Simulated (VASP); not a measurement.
Write the native input for VASP 6.6.1 that does the following.

```
Task                   : single point
Functional             : LDA
Potentials or basis    : VASP PAW LDA potentials, release 64 (Sc_sv, Pd)
Cutoff                 : 520 eV
k mesh                 : 9 × 9 × 9
Occupations            : fermi-dirac, width 0.05 eV
Spin                   : no spin polarisation
Dipole correction      : no
Further INCAR settings : ALGO = Normal; EDIFF = 1e-07; NBANDS = 18
```

The structure of ScPd lies in POSCAR:

```
ScPd
1.0
    3.2830000000      0.0000000000      0.0000000000
    0.0000000000      3.2830000000      0.0000000000
    0.0000000000      0.0000000000      3.2830000000
Sc Pd
1 1
Direct
    0.4850000000      0.4850000000      0.4850000000
    0.0150000000      0.0150000000      0.0150000000
```

This cell differs from its parent crystal: shortest bond scaled by 0.94.

The input as run:

INCAR

```
ALGO = Normal
EDIFF = 1E-7
ENCUT = 520
ISIF = 2
ISMEAR = -1
LASPH = True
LCHARG = False
LREAL = False
LWAVE = False
NBANDS = 18
NELM = 100
PREC = Accurate
SIGMA = 0.05
```

KPOINTS

```
k-points
0
Gamma
  9 9 9
```

Potentials or basis: VASP PAW LDA potentials, release 64 (Sc_sv, Pd).

Launch:

```bash
$ cat potpaw_LDA.64/Sc_sv/POTCAR potpaw_LDA.64/Pd/POTCAR > POTCAR
$ mpirun -np 1 vasp_std > vasp.out
```

Results of the run:

```
Pressure               : -4.5 GPa
Largest force          : 0.478 eV/Å
Band gap on the k mesh : zero (an odd number of electrons rules out a gap without spin polarisation)
```

Caveat: the cell differs from its parent crystal (shortest bond scaled by 0.94); the cell stands under tension.

Run time: 25 s on 1 thread of Intel(R) Xeon(R) Platinum 8259CL CPU @ 2.50GHz (Skylake/Cascade Lake) (shared host), peak memory 0.17 GiB.
